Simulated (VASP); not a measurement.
Set up this calculation in VASP 6.6.1, as the native input.

```
Task                   : single point
Functional             : PBEsol
Potentials or basis    : VASP PAW PBE potentials, release 64 (O, C)
Cutoff                 : 600 eV
k mesh                 : 4 × 4 × 4
Occupations            : gaussian, width 0.01 eV
Spin                   : no spin polarisation
Dipole correction      : no
Further INCAR settings : ALGO = Normal; EDIFF = 1e-06; NBANDS = 25
```

The structure of CO2 lies in POSCAR:

```
CO2
1.0
   -1.9747270000      1.9747270000      3.0140580000
    1.9747270000     -1.9747270000      3.0140580000
    1.9747270000      1.9747270000     -3.0140580000
O C
4 2
Direct
    0.8750000000      0.9597980000      0.5847980000
    0.3750000000      0.2902020000      0.4152020000
    0.0402020000      0.6250000000      0.9152020000
    0.7097980000      0.1250000000      0.0847980000
    0.0000000000      0.0000000000      0.0000000000
    0.7500000000      0.2500000000      0.5000000000
```

The input as run:

INCAR

```
SYSTEM = CO2
  PREC = Accurate
  ENCUT = 600
  EDIFF = 1E-6
  ISMEAR = 0
  SIGMA = 0.01
  LREAL = .FALSE.
  LASPH = .TRUE.
  NELM = 120
  ALGO = Normal
  ISIF = 2
  LWAVE = .FALSE.
  LCHARG = .FALSE.
  GGA = PS
  NBANDS = 25
  GGA_COMPAT = .FALSE.
```

KPOINTS

```
regular mesh
0
G
  4 4 4
  0 0 0
```

Potentials or basis: VASP PAW PBE potentials, release 64 (O, C).

Run with:

```sh
$ cat potpaw_PBE.64/O/POTCAR potpaw_PBE.64/C/POTCAR > POTCAR
$ mpirun -np 1 vasp_std > vasp.out
```

Results of the run:

```
Pressure               : -5.4 GPa
Largest force          : 0.123 eV/Å
Band gap on the k mesh : 7.53 eV (least direct gap 8.00 eV)
```

Caveat: the k points lie up to 0.48 Å⁻¹ apart; the PAW data sets were made with another functional, which shifts forces and pressure a little.

Run time: 18 s on 1 thread of Intel Xeon 8481C, on a shared host, peak memory 0.19 GiB.
